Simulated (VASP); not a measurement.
A run of VASP 6.6.1 is set up as follows.

File INCAR:

```
SYSTEM = CoSi
ALGO = Normal
EDIFF = 1E-6
ENCUT = 520
GGA = PE
ISIF = 2
ISMEAR = 0
LASPH = .TRUE.
LCHARG = .FALSE.
LREAL = .FALSE.
LWAVE = .FALSE.
NBANDS = 36
NELM = 100
PREC = Accurate
SIGMA = 0.05
```

The input KPOINTS:

```
k-points
0
G
  8 8 8
  0 0 0
```

Contents of POSCAR:

```
CoSi
1.0
    4.4601375776      0.0000000000      0.0000000000
    0.0000000000      4.4601375776      0.0000000000
    0.0000000000      0.0000000000      4.4601375776
Co Si
4 4
Direct
    0.1441349794      0.1441349794      0.1441349794
    0.3558650206      0.8558650206      0.6441349794
    0.6441349794      0.3558650206      0.8558650206
    0.8558650206      0.6441349794      0.3558650206
    0.8429213557      0.8429213557      0.8429213557
    0.6570786443      0.1570786443      0.3429213557
    0.3429213557      0.6570786443      0.1570786443
    0.1570786443      0.3429213557      0.6570786443
```

Potentials or basis: VASP PAW PBE potentials, release 64 (Co, Si).

Command:

```console
$ cat potpaw_PBE.64/Co/POTCAR potpaw_PBE.64/Si/POTCAR > POTCAR
$ mpirun -np 1 vasp_std > vasp.out
```

Predict the pressure.

-4.2 GPa.

What does it give for the band gap on the k mesh?

Zero (bands 26 and 27 overlap by 0.21 eV).

What does it give for the largest force?

0.004 eV/Å.

Forces on the atoms (eV/Å):
```
Co   0.003  0.003  0.003
Co  -0.003 -0.003  0.003
Co   0.003 -0.003 -0.003
Co  -0.003  0.003 -0.003
Si  -0.002 -0.002 -0.002
Si   0.002  0.002 -0.002
Si  -0.002  0.002  0.002
Si   0.002 -0.002  0.002
```

Caveat: the cell stands under tension; the run has no spin polarisation. Spin polarisation is off, so any magnetic state and its effect on volume and gap are missing.

The PBE single point behind this (8 atoms in its input) needed 3.8 min of wall time on one MPI rank of Intel Xeon 8259CL. The host was shared with other jobs.
